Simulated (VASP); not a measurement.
Runs of VASP 6.6.1 on MnSb. The structure is that of space group P6_3/mmc (No. 194), or close to it. The cells are those of the table. 

| task | cell | cutoff (eV) | gap on the mesh (eV) | pressure (GPa) |
| --- | --- | --- | --- | --- |
| single point | a = 4.058, b = 4.058, c = 4.752 Å, angles 90.0, 90.0, 120.0°, 4 atoms | 520 | none | 6.0 |
| relaxation of shape and atoms at fixed volume | relaxed from a = 4.062, b = 4.062, c = 4.742 Å, angles 90.0, 90.0, 120.0°, 4 atoms | 600 | none | 5.8 |
| single point | a = 4.147, b = 4.147, c = 4.833 Å, angles 90.0, 90.0, 120.0°, 4 atoms | 520 | none | (a) |
| relaxation of shape and atoms at fixed volume | relaxed from a = 4.091, b = 4.091, c = 4.772 Å, angles 90.0, 90.0, 120.0°, 4 atoms | 600 | none | 2.6 |
| single point | a = 4.090, b = 4.090, c = 4.775 Å, angles 90.0, 90.0, 120.0°, 4 atoms | 520 | none | 2.8 |

Alike in all rows: level PBE; potentials or basis VASP PAW PBE potentials, release 64 (Mn_pv, Sb); no spin polarisation; k mesh 12 × 12 × 8; smearing gaussian 0.05 eV.

Task: Estimate the missing entries.

Result: (a) -2.6.

Caveats: spin-orbit coupling is left out, which moves the levels of the heavy elements; the run has no spin polarisation; the cell stands under pressure (at least some runs).

A k mesh can miss the band edges, and the runs leave out spin-orbit coupling on Sb.

A gap of «none» marks levels without a gap at the run's occupations.

Wall-clock times with 4 atoms in the input: PBE single point (3 runs), 3.4 to 5.4 min each; PBE cell relaxation (2 runs), 9.2 to 11 min each. They ran on one MPI rank of virtual AMD Turin. Launch command: `mpirun -np 1 vasp_std > vasp.out`. The times give a sense of scale, and aren't a controlled comparison. The hosts were shared with other jobs.
